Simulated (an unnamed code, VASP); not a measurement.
**One calculation of Zr4TiC5, two programs**

The input INCAR:

```
ALGO     = Normal         # electronic algorithm
EDIFF    = 1E-7           # SCF threshold, eV
EDIFFG   = -0.04          # ionic threshold
ENCUT    = 600            # plane-wave cutoff, eV
GGA      = PE             # functional
GGA_COMPAT= F            
IBRION   = 2              # ionic algorithm
ISIF     = 3              # what is computed and relaxed
ISMEAR   = 0              # smearing method
ISYM     = 0            
LASPH    = T              # aspherical terms in the spheres
LCHARG   = F              # write CHGCAR
LREAL    = F              # projectors in reciprocal space
LWAVE    = F              # write WAVECAR
NELM     = 120            # most SCF steps
NELMIN   = 4            
NSW      = 45             # ionic steps
PREC     = Accurate       # precision mode
SIGMA    = 0.1            # smearing width, eV
```

File KPOINTS:

```
k-points
0
Gamma
  4 4 3
```

Contents of POSCAR:

```
Zr4TiC5
1.0
    2.3328238530      2.3167857528      4.6327132462
   -2.3247240416     -2.3318695156      4.6362052220
    6.9780004902     -4.6420799045      2.3308463570
C Ti Zr
10 2 8
Direct
    0.9567974078      0.7498220923      0.6056966981
    0.8624729963      0.2497015181      0.7947094541
    0.3420662643      0.7507922056      0.7949417232
    0.7571753911      0.7450635201      0.9951604864
    0.1494573200      0.7502158237      0.2002955275
    0.0517971016      0.2449147374      0.4053973882
    0.5415216213      0.7555184216      0.4055194012
    0.4363860976      0.2507843532      0.6058996353
    0.2469017193      0.2557488211      0.9951544860
    0.6494301028      0.2502063957      0.2002901647
    0.1979343980      0.0000880013      0.6027849208
    0.1008382353      0.5001973292      0.7978626414
    0.6005387372      0.0002126935      0.7985224516
    0.0015683841      0.0002923484      0.9961821772
    0.3990167519      0.0002002137      0.2009917619
    0.2970977433      0.5001438972      0.4044995114
    0.7973044364      0.0003951690      0.4036576722
    0.6982126874      0.5003020660      0.6021025072
    0.5013262966      0.5002150979      0.9969953913
    0.8997230056      0.5002619685      0.1996585501
```

Input for the unnamed code:

```yaml
crystal:
  lattice:
    - [2.332823853, 2.3167857528, 4.6327132462]
    - [-2.3247240416, -2.3318695156, 4.636205222]
    - [6.9780004902, -4.6420799045, 2.330846357]
  atoms:
    - { symbol: C, position: [0.9567974078, 0.7498220923, 0.6056966981] }
    - { symbol: C, position: [0.8624729963, 0.2497015181, 0.7947094541] }
    - { symbol: C, position: [0.3420662643, 0.7507922056, 0.7949417232] }
    - { symbol: C, position: [0.7571753911, 0.7450635201, 0.9951604864] }
    - { symbol: C, position: [0.14945732, 0.7502158237, 0.2002955275] }
    - { symbol: C, position: [0.0517971016, 0.2449147374, 0.4053973882] }
    - { symbol: C, position: [0.5415216213, 0.7555184216, 0.4055194012] }
    - { symbol: C, position: [0.4363860976, 0.2507843532, 0.6058996353] }
    - { symbol: C, position: [0.2469017193, 0.2557488211, 0.995154486] }
    - { symbol: C, position: [0.6494301028, 0.2502063957, 0.2002901647] }
    - { symbol: Ti, position: [0.197934398, 8.80013e-05, 0.6027849208] }
    - { symbol: Ti, position: [0.1008382353, 0.5001973292, 0.7978626414] }
    - { symbol: Zr, position: [0.6005387372, 0.0002126935, 0.7985224516] }
    - { symbol: Zr, position: [0.0015683841, 0.0002923484, 0.9961821772] }
    - { symbol: Zr, position: [0.3990167519, 0.0002002137, 0.2009917619] }
    - { symbol: Zr, position: [0.2970977433, 0.5001438972, 0.4044995114] }
    - { symbol: Zr, position: [0.7973044364, 0.000395169, 0.4036576722] }
    - { symbol: Zr, position: [0.6982126874, 0.500302066, 0.6021025072] }
    - { symbol: Zr, position: [0.5013262966, 0.5002150979, 0.9969953913] }
    - { symbol: Zr, position: [0.8997230056, 0.5002619685, 0.1996585501] }
  symmetry: { detect: false }
basis:
  ecutwfc: 420
kpoints:
  mp_grid: { grid: [4, 4, 3] }
hamiltonian:
  xc: pbe
scf:
  occupations: { method: gaussian, width: 0.1 }
  lower_state_search: "off"
output:
  forces: true
  stress: true
  eigenvalues: true
relax:
  adjacent_minimum: "off"
  f_tol: 0.04
  max_steps: 25
  cell: { stress_tol: 0.3 }
```

Alike in both runs: task relaxation of cell and atoms; functional PBE; k mesh 4 × 4 × 3; occupations gaussian, width 0.1 eV; no spin polarisation.

|  | VASP | unnamed code |
| --- | --- | --- |
| version | VASP 6.6.1 | unnamed code |
| potentials or method | VASP PAW PBE potentials, release 64 (C, Ti_sv, Zr_sv) | scalar-relativistic, plane waves, PAW |
| plane-wave cutoff (eV) | 600 | 420 |
| valence electrons in the cell | 160 | 160 |

The unnamed code gave:

| Quantity | Value |
| --- | --- |
| gap on the k mesh at the Fermi level, each at its own relaxed structure (eV) | none |
| relaxed volume (Å³/atom) | 12.50 |
| relaxed length of the cell vector where the two differ most in proportion (Å) | 8.680 |

**Question.** Which values does VASP return?

**Answer.** gap on the k mesh at the Fermi level, each at its own relaxed structure (eV): none; relaxed volume (Å³/atom): 12.50; relaxed length of the cell vector where the two differ most in proportion (Å): 8.675.

A gap of «none» marks a metal or a gap that the smearing closes.

Cost of the runs:

- unnamed code: 76 s of wall time on 4 threads of an Arm Neoverse V2, started by `dft run input.yaml --threads 4 --pin off --max-ram 9216MiB --backend cpu --events-out ev --progress --plain --runs-dir out`.

Each time is that of a single run on a shared host, so it is rough. The unnamed code's time covers its whole relaxation, of 4 steps. The unnamed code was a development build. These times show the scale of the cost.
